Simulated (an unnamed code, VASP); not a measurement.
**One calculation of NbCuP2, two programs**

```
CELL_PARAMETERS angstrom
3.47866 0.00000 0.00000
0.00000 3.47866 0.00000
0.00000 0.00000 5.38422
ATOMIC_POSITIONS crystal
Nb 0.00000 0.00000 0.50000
Cu 0.00000 0.00000 0.00000
P 0.50000 0.50000 0.00000
P 0.50000 0.50000 0.50000
```

Alike in both runs: functional PBE; k mesh 6 × 6 × 4; occupations gaussian, width 0.1 eV; no spin polarisation.

The unnamed code relaxed the structure, and its values are those at the end. VASP's run is a single point on that final structure, the one shown.

|  | VASP | unnamed code |
| --- | --- | --- |
| version | VASP 6.6.1 | unnamed code |
| potentials or method | VASP PAW PBE potentials, release 64 (Nb_sv, Cu, P) | scalar-relativistic, plane waves, PAW |
| plane-wave cutoff (eV) | 520 | 420 |
| valence electrons in the cell | 34 | 42 |

|  | VASP | unnamed code | unnamed code less VASP |
| --- | --- | --- | --- |
| gap on the k mesh at the Fermi level (eV) | none | none | - |
| pressure (GPa) | -0.2 | -0.2 | +0.05 |

A gap of «none» marks a metal or a gap that the smearing closes. VASP's potentials hold 34 valence electrons a cell and the unnamed code's 42, so a difference there can come from the potentials and not from the codes.

How long it took:

- unnamed code: 34 s of wall time on 1 thread of an Intel Xeon 6975P-C (Granite Rapids), started by `dft run input.yaml --threads 1 --pin off --max-ram 2048MiB --backend cpu --events-out ev --progress --plain --runs-dir out`.

Each run was timed once on a shared host, so it is rough. The unnamed code's time covers its whole relaxation, of 14 steps. The unnamed code was a development build. These times show the scale of the cost.
